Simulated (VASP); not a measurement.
A run of VASP 6.6.1 is set up as follows.

The input INCAR:

```
SYSTEM = CuO
ALGO = Normal ; EDIFF = 1E-6
ENCUT = 600 ; GGA = PS
GGA_COMPAT = .FALSE. ; ISIF = 2
ISMEAR = 0 ; LASPH = .TRUE.
LCHARG = .FALSE. ; LDAU = .TRUE.
LDAUJ = 0 0 ; LDAUL = 2 -1
LDAUPRINT = 1 ; LDAUTYPE = 2
LDAUU = 5.8 0 ; LMAXMIX = 4
LREAL = .FALSE. ; LWAVE = .FALSE.
NBANDS = 25 ; NELM = 200
PREC = Accurate ; SIGMA = 0.05
```

File KPOINTS:

```
k-points
0
G
  8 8 5
  0 0 0
```

POSCAR

```
CuO
1.0
    2.3416500000     -1.7104000000      0.0000000000
    2.3416500000      1.7104000000      0.0000000000
   -0.8525100000      0.0000000000      5.0580600000
Cu O
2 2
Direct
    0.0000000000      0.5000000000      0.0000000000
    0.5000000000      0.0000000000      0.5000000000
    0.5821000000      0.4179000000      0.2500000000
    0.4179000000      0.5821000000      0.7500000000
```

Potentials or basis: VASP PAW PBE potentials, release 64 (Cu, O).

The run is started by

```bash
$ cat potpaw_PBE.64/Cu/POTCAR potpaw_PBE.64/O/POTCAR > POTCAR
$ mpirun -np 1 vasp_std > vasp.out
```

What does it give for the largest force?

0.289 eV/Å.

Predict the band gap on the k mesh.

zero (bands 17 and 18 overlap by 0.62 eV).

Predict the pressure.

-6.8 GPa.

Eigenvalues of the final occupation matrices:
| site | spin | trace | eigenvalues |
| --- | --- | --- | --- |
| site 1 d | 1 | 4.66 | 0.80 0.95 0.97 0.97 0.98 |
| site 1 d | 2 | 4.66 | 0.80 0.95 0.97 0.97 0.98 |
| site 2 d | 1 | 4.66 | 0.80 0.95 0.97 0.97 0.98 |
| site 2 d | 2 | 4.66 | 0.80 0.95 0.97 0.97 0.98 |

Caveat: the cell stands under tension; the PAW data sets were made with another functional, which shifts forces and pressure a little; U without spin polarisation on a metal has little footing.

The PBEsol+U single point behind this (4 atoms in its input) took 85 s on one MPI rank of virtual AMD Turin. The host was shared with other jobs.
